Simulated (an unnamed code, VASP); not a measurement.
Given: the input of a run of the unnamed code on AgI.

The input input.yaml:

```yaml
crystal:
  lattice:
    - [0.0, 3.2365, 3.2365]
    - [3.2365, 0.0, 3.2365]
    - [3.2365, 3.2365, 0.0]
  atoms:
    - { symbol: I, position: [0.75, 0.75, 0.75] }
    - { symbol: Ag, position: [0.0, 0.0, 0.0] }
hamiltonian:
  xc: lda
  pseudopotentials: { kind: paw }
kpoints:
  mp_grid: { grid: [7, 7, 7] }
scf:
  occupations: { method: fermi_dirac, width: 0.05 }
output:
  forces: true
  stress: true
  eigenvalues: true
```

Potentials or basis: unnamed-code PAW.

The run is started by

```sh
$ dft run input.yaml --threads 1 --pin off --max-ram 3584MiB --backend cpu --events-out ev --progress --plain --runs-dir out
```

Task: Translate it to VASP 6.6.1. Potentials there: VASP PAW LDA potentials, release 64 (I, Ag).

Result: As run (the cutoff follows the program's own potentials):

Contents of INCAR:

```
PREC = Accurate ; ENCUT = 500
EDIFF = 1E-6 ; ISMEAR = -1
SIGMA = 0.05 ; LREAL = F
LASPH = T ; NELM = 120
ALGO = Normal ; ISIF = 2
LWAVE = F ; LCHARG = T
LELF = T ; LVHAR = T
NBANDS = 16 ; GGA_COMPAT = F
```

File KPOINTS:

```
regular mesh
0
Gamma
  7 7 7
```

The input POSCAR:

```
AgI
1.0
    0.0000000000      3.2365000000      3.2365000000
    3.2365000000      0.0000000000      3.2365000000
    3.2365000000      3.2365000000      0.0000000000
I Ag
1 1
Direct
    0.7500000000      0.7500000000      0.7500000000
    0.0000000000      0.0000000000      0.0000000000
```

Potentials or basis: VASP PAW LDA potentials, release 64 (I, Ag).

Run with:

```sh
$ cat potpaw_LDA.64/I/POTCAR potpaw_LDA.64/Ag/POTCAR > POTCAR
$ mpirun -np 1 vasp_std > vasp.out
```

Both were run:

|  | VASP | unnamed code | unnamed code less VASP |
| --- | --- | --- | --- |
| gap on the k mesh at the Fermi level (eV) | 1.09 | 1.05 | -0.034 |
| least direct gap on the mesh (eV) | 1.09 | 1.05 | -0.034 |
| pressure (GPa) | -2.1 | -2.1 | -0.02 |

LDA's correlation is that of Perdew and Zunger in VASP and of Perdew and Wang (1992) in the unnamed code. VASP's potentials hold 18 valence electrons a cell and the unnamed code's 36, so a difference there can come from the potentials and not from the codes.

Neither program's run includes spin-orbit coupling. Noted on the unnamed code's run: odd divisions of the mesh miss points on the zone boundary, where band edges often lie, so the gap on the mesh can be too wide.

Run times:

- unnamed code: 1.8 s of wall time on 1 thread of an Intel Xeon at 2.3 GHz, started by `dft run input.yaml --threads 1 --pin off --max-ram 3584MiB --backend cpu --events-out ev --progress --plain --runs-dir out`.

Each run was timed once on a shared host, so it is rough. A time includes anything else that the run computed. The unnamed code was a development build. These times show the scale of the cost.
